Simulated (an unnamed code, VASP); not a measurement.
GdB in VASP and in the unnamed code

The input INCAR:

```
SYSTEM = GdB
PREC = Accurate
ENCUT = 600
EDIFF = 1E-7
ISMEAR = 0
SIGMA = 0.1
LREAL = .False.
LASPH = .True.
NELM = 150
ALGO = Normal
ISIF = 3
LWAVE = .False.
LCHARG = .False.
ISPIN = 2
MAGMOM = 7 0
LORBIT = 11
LMAXMIX = 6
GGA = PE
IBRION = 2
NSW = 90
EDIFFG = -0.04
```

Contents of KPOINTS:

```
Automatic mesh
0
Gamma
  6 6 6
  0 0 0
```

The input POSCAR:

```
GdB
1.0
    3.3031881700      0.0000000000      0.0000000000
    0.0000000000      3.3031881700      0.0000000000
    0.0000000000      0.0000000000      3.3031881700
Gd B
1 1
Direct
    0.0000000000      0.0000000000      0.0000000000
    0.5000000000      0.5000000000      0.5000000000
```

Input for the unnamed code:

```yaml
crystal:
  lattice:
    - [3.30318817, 0.0, 0.0]
    - [0.0, 3.30318817, 0.0]
    - [0.0, 0.0, 3.30318817]
  atoms:
    - { symbol: Gd, position: [0.0, 0.0, 0.0], spin: 7.0 }
    - { symbol: B, position: [0.5, 0.5, 0.5] }
basis:
  ecutwfc: 420
kpoints:
  mp_grid: { grid: [6, 6, 6] }
hamiltonian:
  xc: pbe
scf:
  occupations: { method: gaussian, width: 0.1 }
  lower_state_search: "off"
output:
  forces: true
  stress: true
  eigenvalues: true
  populations: true
magnetization:
  spin_polarized: true
relax:
  adjacent_minimum: "off"
  f_tol: 0.04
  max_steps: 70
  cell: { stress_tol: 0.4 }
```

Change from the starting cell: species swapped into the ErIn type (Pm-3m, No. 221).

Alike in both runs: task relaxation of cell and atoms; functional PBE; k mesh 6 × 6 × 6; occupations gaussian, width 0.1 eV; collinear spin.

|  | VASP | unnamed code |
| --- | --- | --- |
| version | VASP 6.6.1 | unnamed code |
| potentials or method | VASP PAW PBE potentials, release 64 (Gd, B) | scalar-relativistic, plane waves, PAW |
| plane-wave cutoff (eV) | 600 | 420 |
| valence electrons in the cell | 21 | 21 |

VASP gave:

- gap on the k mesh at the Fermi level, each at its own relaxed structure (eV): none
- net moment per atom (μB): 3.47
- size of the moment on the site where the two differ most (μB): 6.79
- relaxed volume (Å³/atom): 17.08
- relaxed length of the cell vector where the two differ most in proportion (Å): 3.245

**Question.** Which values does the unnamed code return?

**Answer.** gap on the k mesh at the Fermi level, each at its own relaxed structure (eV): none; net moment per atom (μB): 3.47; size of the moment on the site where the two differ most (μB): 6.92; relaxed volume (Å³/atom): 17.09; relaxed length of the cell vector where the two differ most in proportion (Å): 3.245.

Site moments also hang on the region over which each program counts them. A gap of «none» marks a metal or a gap that the smearing closes.

Neither program's run includes spin-orbit coupling.

How long it took:

|  | VASP | unnamed code |
| --- | --- | --- |
| wall time | not given | 22 s |
| run on | 1 core | 1 thread |
| processor | Intel Xeon Platinum 8488C (Sapphire Rapids) | Intel Xeon at 2.5 GHz (Skylake/Cascade Lake) |
| launch command | `mpirun -np 1 vasp_std > vasp.out` | `dft run input.yaml --threads 1 --pin off --max-ram 2560MiB --backend cpu --events-out ev --progress --plain --runs-dir out` |

Each time is that of a single run on a shared host, so it is rough. The unnamed code's time covers its whole relaxation, of 5 steps. The unnamed code was a development build.
